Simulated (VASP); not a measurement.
# PrHRh3 (P4/mmm) in VASP: relaxation of cell and atoms with PBE

Aim: the relaxation of cell and atoms of PrHRh3 with PBE.

Program: VASP 6.6.1. These are calculated values, not measurements. Logs are shortened: lines on timing, memory, paths and dates and some standing lists are left out, and cuts for length are marked.

### Step 1. The cell of the first run

The structure is tetragonal, space group P4/mmm (No. 123). The conventional cell has a = 3.945 Å, b = 3.945 Å, c = 4.104 Å, α = 90.00°, β = 90.00°, γ = 90.00°. Within 3.7 Å of Pr (site symmetry 4/mmm) lie 12 Rh at 2.79 to 2.85 Å and 8 H at 3.46 Å. H (site symmetry 4/mmm) has 6 Rh at 1.97 to 2.05 Å within 2.6 Å. Rh (site symmetry 4/mmm) has 2 H at 2.05 Å and 4 Pr at 2.79 Å and 8 Rh at 2.85 Å within 2.9 Å. Within 2.6 Å of Rh (site symmetry mmm) lie 2 H at 1.97 Å.

The cell was generated, and may not be a known phase.

### Step 2. Relaxation of cell and atoms, PBE

The input, INCAR:

```
ALGO = Normal
EDIFF = 1E-7
EDIFFG = -0.08
ENCUT = 500
GGA = PE
GGA_COMPAT = F
IBRION = 2
ISIF = 3
ISMEAR = 0
LASPH = T
LCHARG = F
LMAXMIX = 6
LREAL = F
LWAVE = F
NELM = 200
NELMIN = 4
NSW = 36
PREC = Accurate
SIGMA = 0.2
```

The input, KPOINTS:

```
k-points
0
Gamma
  4 4 4
```

The input, POSCAR:

```
PrHRh3
1.0
    3.9454101900      0.0000000000      0.0000000000
    0.0000000000      3.9454101900      0.0000000000
    0.0000000000      0.0000000000      4.1041059700
Pr H Rh
1 1 3
Direct
    0.5000000000      0.5000000000      0.5000000000
    0.0000000000      0.0000000000      0.0000000000
    0.0000000000      0.0000000000      0.5000000000
    0.5000000000      0.0000000000      0.0000000000
    0.0000000000      0.5000000000      0.0000000000
```

Potentials or basis: VASP PAW PBE potentials, release 64 (Pr_3, H, Rh_pv), 4f in core.

Command:

```
$ cat potpaw_PBE.64/Pr_3/POTCAR potpaw_PBE.64/H/POTCAR potpaw_PBE.64/Rh_pv/POTCAR > POTCAR
$ mpirun -np 1 vasp_std > vasp.out
```

OUTCAR:

```text
EDIFF = 1E-7
   EDIFFG = -0.08
   ENCUT = 500
   GGA = PE
   IBRION = 2
   ISIF = 3
   ISMEAR = 0
   LASPH = T
   LREAL = F
   NELM = 200
   NELMIN = 4
   NSW = 36
   PREC = Accurate

 ion  position               nearest neighbor table
   1  0.500  0.500  0.500-   3 2.79   3 2.79   3 2.79   3 2.79   5 2.85   4 2.85   4 2.85   4 2.85
                             5 2.85   5 2.85   5 2.85   4 2.85
   2  0.000  0.000  0.000-   4 1.97   5 1.97   5 1.97   4 1.97   3 2.05   3 2.05
   3  0.000  0.000  0.500-   2 2.05   2 2.05   1 2.79   1 2.79   1 2.79   1 2.79   5 2.85   5 2.85
                             5 2.85   5 2.85   4 2.85   4 2.85   4 2.85   4 2.85
   4  0.500  0.000  0.000-   2 1.97   2 1.97   5 2.79   5 2.79   5 2.79   5 2.79   1 2.85   3 2.85
                             1 2.85   1 2.85   3 2.85   1 2.85   3 2.85   3 2.85
   5  0.000  0.500  0.000-   2 1.97   2 1.97   4 2.79   4 2.79   4 2.79   4 2.79   3 2.85   3 2.85
                             1 2.85   3 2.85   1 2.85   1 2.85   1 2.85   3 2.85

  LATTYP: Found a simple tetragonal cell.
 ALAT       =     3.9454101900
 C/A-ratio  =     1.0402228849

  Lattice vectors:

 A1 = (   3.9454101900,   0.0000000000,   0.0000000000)
 A2 = (   0.0000000000,   3.9454101900,   0.0000000000)
 A3 = (   0.0000000000,   0.0000000000,   4.1041059700)

Analysis of symmetry for initial positions (statically):
=====================================================================
 Subroutine PRICEL returns:
 Original cell was already a primitive cell.

 Routine SETGRP: Setting up the symmetry group for a
 simple tetragonal supercell.

 Subroutine GETGRP returns: Found 16 space group operations
 (whereof 16 operations were pure point group operations)
 out of a pool of 16 trial point group operations.

The static configuration has the point symmetry D_4h.

Analysis of symmetry for dynamics (positions and initial velocities):
=====================================================================
 Subroutine PRICEL returns:
 Original cell was already a primitive cell.

 Routine SETGRP: Setting up the symmetry group for a
 simple tetragonal supercell.

 Subroutine GETGRP returns: Found 16 space group operations
 (whereof 16 operations were pure point group operations)
 out of a pool of 16 trial point group operations.

The dynamic configuration has the point symmetry D_4h.

 Subroutine INISYM returns: Found 16 space group operations
 (whereof 16 operations are pure point group operations),
 and found     1 'primitive' translations

----------------------------------------------------------------------------------------

                                     Primitive cell

  volume of cell :      63.8856

  direct lattice vectors                    reciprocal lattice vectors
     3.945410190  0.000000000  0.000000000     0.253459071  0.000000000  0.000000000
     0.000000000  3.945410190  0.000000000     0.000000000  0.253459071  0.000000000
     0.000000000  0.000000000  4.104105970     0.000000000  0.000000000  0.243658426

  length of vectors
     3.945410190  3.945410190  4.104105970     0.253459071  0.253459071  0.243658426

  position of ions in fractional coordinates (direct lattice)
     0.500000000  0.500000000  0.500000000
     0.000000000  0.000000000  0.000000000
     0.000000000  0.000000000  0.500000000
     0.500000000  0.000000000  0.000000000
     0.000000000  0.500000000  0.000000000

  ion indices of the primitive-cell ions
   primitive index   ion index
                 1           1
                 2           2
                 3           3
                 4           4
                 5           5

----------------------------------------------------------------------------------------

 KPOINTS: k-points

Automatic generation of k-mesh.
 Grid dimensions read from file:
 generate k-points for:    4    4    4

 Generating k-lattice:

  Cartesian coordinates                     Fractional coordinates (reciprocal lattice)
     0.063364768  0.000000000  0.000000000     0.250000000  0.000000000  0.000000000
     0.000000000  0.063364768  0.000000000     0.000000000  0.250000000  0.000000000
     0.000000000  0.000000000  0.060914606     0.000000000  0.000000000  0.250000000

  Length of vectors
     0.063364768  0.063364768  0.060914606

  Shift w.r.t. Gamma in fractional coordinates (k-lattice)
     0.000000000  0.000000000  0.000000000

 Subroutine IBZKPT returns following result:
 ===========================================

 Found     18 irreducible k-points:

 Following reciprocal coordinates:
            Coordinates               Weight
  0.000000  0.000000  0.000000      1.000000
  0.250000  0.000000  0.000000      4.000000
  0.500000  0.000000  0.000000      2.000000
  0.250000  0.250000  0.000000      4.000000
  0.500000  0.250000  0.000000      4.000000
  0.500000  0.500000  0.000000      1.000000
[... 10 lines left out ...]
  0.500000  0.250000  0.500000      4.000000
  0.500000  0.500000  0.500000      1.000000
   k-points           NKPTS =     18   k-points in BZ     NKDIM =     18   number of bands    NBANDS=     34
   number of dos      NEDOS =    301   number of ions     NIONS =      5
   total plane-waves  NPLWV =  27000
   dimension x,y,z NGX =    30 NGY =   30 NGZ =   30
   dimension x,y,z NGXF=    60 NGYF=   60 NGZF=   60
   ions per type =               1   1   3
   NGX,Y,Z   is equivalent  to a cutoff of  12.64, 12.64, 12.15 a.u.
   NGXF,Y,Z  is equivalent  to a cutoff of  25.28, 25.28, 24.30 a.u.
 SYSTEM =  unknown system
   PREC   = accura    normal or accurate (medium, high low for compatibility)
   ISTART =      0    job   : 0-new  1-cont  2-samecut
   ICHARG =      2    charge: 1-file 2-atom 10-const
   ISPIN  =      1    spin polarized calculation?
   LNONCOLLINEAR =      F non collinear calculations
   LSORBIT =      F    spin-orbit coupling
   LASPH  =      T    aspherical Exc in radial PAW
   ENCUT  =  500.0 eV  36.75 Ry    6.06 a.u.   7.19  7.19  7.48*2*pi/ulx,y,z
   NELM   =    200;   NELMIN=  4; NELMDL= -5     # of ELM steps
   EDIFF  = 0.1E-06   stopping-criterion for ELM
   LREAL  =      F    real-space projection
   EDIFFG = -.8E-01   stopping-criterion for IOM
   NSW    =     36    number of steps for IOM
   IBRION =      2    ionic relax: 0-MD 1-quasi-New 2-CG
   NFREE  =      1    steps in history (QN), initial steepest desc. (CG)
   ISIF   =      3    stress and relaxation
   ISYM   =      2    0-nonsym 1-usesym 2-fastsym
   POTIM  = 0.5000    time-step for ionic-motion
   TEBEG  =    0.0;   TEEND  =   0.0 temperature during run
   PSTRESS=    0.0 pullay stress
   NELECT =      57.0000    total number of electrons
   NUPDOWN=      -1.0000    fix difference up-down
   EMIN   =  10.00;   EMAX   =-10.00  energy-range for DOS
   EFERMI =   0.00;   METHOD = LEGACY
   ISMEAR =     0;   SIGMA  =   0.20  broadening in eV -4-tet -1-fermi 0-gaus
   EFERMI_NEDOS =   21; number of points for ismear=-14 and -15
   IALGO  =     38    algorithm
   IMIX   =      4    mixing-type and parameters
     AMIX     =   0.40;   BMIX     =  1.00
     AMIX_MAG =   1.60;   BMIX_MAG =  1.00
  volume/ion in A,a.u.               =      12.78        86.22
  Fermi-wavevector in a.u.,A,eV,Ry     =   1.576034  2.978272 33.795267  2.483882
  Thomas-Fermi vector in A             =   2.676928
   LORBIT       =      0    0 simple, 1 ext, 2 COOP (PROOUT), +10 PAW based schemes
   GGA     = PE    functional components
   LHFCALC =     F    Hartree Fock is set to
   AEXX    =    0.0000 exact exchange contribution
   IVDW    =     0    specifies the selected vdW correction
   LEPSILON=     F    determine dielectric tensor
   LRPA    =     F    only Hartree local field effects (RPA)
 conjugate gradient relaxation of ions
 non-spin polarized calculation
 Gauss-broadening in eV      SIGMA  =   0.20
  energy-cutoff  :      500.00
  volume of cell :       63.89
 maximum number of plane-waves:      1640
 NGX is ok and might be reduce to    30
   NGX = 15   NGY = 15   NGZ = 15

--------------------------------------- Ionic step        1  -------------------------------------------

 number of electron      56.9999994 magnetization

 Free energy of the ion-electron system (eV)
  ---------------------------------------------------
  ext. energy  EPLUGINS =         0.00000000
  ---------------------------------------------------
  free energy    TOTEN  =       -30.93440361 eV

  energy without entropy =      -30.87362731  energy(sigma->0) =      -30.90401546

------------------------ aborting loop because EDIFF is reached ----------------------------------------

  FORCE on cell =-STRESS in cart. coord.  units (eV):
  Direction    XX          YY          ZZ          XY          YZ          ZX
  --------------------------------------------------------------------------------------
  -------------------------------------------------------------------------------------
  Total       10.9888893     10.9888893      8.4684098      0.0000000     -0.0000000      0.0000000
  in kB      275.5887548    275.5887548    212.3780166      0.0000000     -0.0000000      0.0000000
  external PRESSURE =     254.5185088 kB  Pullay stress =       0.0000000 kB
[... 219 lines left out ...]
  energy  without entropy=      -31.4748995899  energy(sigma->0) =      -31.51385277

--------------------------------------- Ionic step        7  -------------------------------------------

 number of electron      56.9999978 magnetization

 Free energy of the ion-electron system (eV)
  ---------------------------------------------------
  ext. energy  EPLUGINS =         0.00000000
  ---------------------------------------------------
  free energy    TOTEN  =       -31.55685303 eV

  energy without entropy =      -31.47925317  energy(sigma->0) =      -31.51805310

 E-fermi :   8.2398     XC(G=0): -12.6243

 val. band max:        8.2142491609   @ k =   0.5000   0.5000   0.2500
 cond. band min:       8.3160546887   @ k =   0.5000   0.2500   0.2500
 fundamental gap:      0.1018055278
 Fermi energy:         8.2398194669

 k-point     1 :       0.0000    0.0000    0.0000
  band No.  band energies     occupation
      1     -37.6481      2.00000
      2     -37.6471      2.00000
      3     -37.6471      2.00000
      4     -37.4409      2.00000
      5     -37.4409      2.00000
      6     -37.4405      2.00000
[... 687 lines left out ...]
  FREE ENERGIE OF THE ION-ELECTRON SYSTEM (eV)
  ---------------------------------------------------
  free  energy   TOTEN  =       -31.5568530261 eV

  energy  without entropy=      -31.4792531652  energy(sigma->0) =      -31.51805310

 reached required accuracy - stopping structural energy minimisation
```

It took 5.4 min on 1 thread of Intel Xeon Platinum 8375C at 2.90GHz (Ice Lake), shared host; peak memory 0.2 GiB.

Results:

```
Free energy                           : -31.5569 eV
Relaxed volume                        : 14.42 Å³/atom
Relaxed cell                          : a = 4.167 Å, b = 4.167 Å, c = 4.152 Å, α = 90.00°, β = 90.00°, γ = 90.00°
Space group after relaxing (to 0.1 Å) : Pm-3m (No. 221)
Energy gained by relaxing             : 124.5 meV/atom
Ionic steps                           : 7
Pressure after relaxing               : 0.5 GPa
Band gap on the k mesh                : zero (an odd number of electrons rules out a gap without spin polarisation)
```

The path:
| step | energy change (eV) | largest force (eV/Å) | pressure (GPa) | volume (Å³) |
| --- | --- | --- | --- | --- |
| 1 | 0.0000 | 0.0000 | 25.45 | 63.89 |
| 2 | 0.1193 | 0.0000 | -16.76 | 84.54 |
| 3 | -0.6101 | 0.0000 | -0.75 | 72.70 |
| 4 | -0.6106 | 0.0000 | -0.25 | 72.47 |
| 5 | -0.6105 | 0.0000 | 0.12 | 72.29 |
| 6 | -0.6184 | 0.0000 | 0.20 | 72.23 |
| 7 | -0.6224 | 0.0000 | 0.46 | 72.09 |

Final structure:
```
CELL_PARAMETERS angstrom
4.16668 0.00000 0.00000
0.00000 4.16668 0.00000
0.00000 0.00000 4.15217
ATOMIC_POSITIONS crystal
Pr 0.50000 0.50000 0.50000
H 0.00000 0.00000 0.00000
Rh 0.00000 0.00000 0.50000
Rh 0.50000 0.00000 0.00000
Rh 0.00000 0.50000 0.00000
```

Caveat: the k points lie up to 0.38 Å⁻¹ apart in the final cell, too coarse for converged energies and pressures of a metal; spin-orbit coupling is left out, which moves the levels of the heavy elements; the 4f electrons are frozen in the core, so they carry no moment and show no levels.

The gap in the log of VASP goes by the Fermi energy; the results here count the filled bands.